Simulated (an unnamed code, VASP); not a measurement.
# Two plane-wave programs on InSb

```
In Sb
1.0
     0.00000    3.27951    3.27951
     3.27951    0.00000    3.27951
     3.27951    3.27951    0.00000
In Sb
1 1
Cartesian
  0.0000 0.0000 0.0000
  1.6398 1.6398 1.6398
```

Alike in both runs: task single point; functional PBEsol; k mesh 4 × 4 × 4; occupations gaussian, width 0.001 eV; no spin polarisation.

```csv
,VASP,unnamed code
version,VASP 6.6.1,unnamed code
potentials or method,"VASP PAW PBE potentials, release 64 (In_d, Sb)",plane waves
plane-wave cutoff (eV),500,420
valence electrons in the cell,18,28
```

|  | VASP | unnamed code | unnamed code less VASP |
| --- | --- | --- | --- |
| pressure (GPa) | -0.3 | -0.3 | -0.02 |

VASP's potentials were made for PBE, not for PBEsol. VASP's potentials hold 18 valence electrons a cell and the unnamed code's 28, so a difference there can come from the potentials and not from the codes.

The k mesh is coarse, so the values compare programs but aren't converged. Neither program's run includes spin-orbit coupling.

Cost of the runs:

- unnamed code: 0.47 s of wall time on 4 threads of an AMD EPYC 9R45 (Zen 5), started by `dft run input.yaml --threads 4 --pin off --max-ram 3686MiB --backend cpu --events-out ev --progress --plain --runs-dir out`.

Each time is that of a single run on a shared host, so it is rough. A run may also have computed things that aren't shown. The unnamed code was a development build. These times show the scale of the cost.
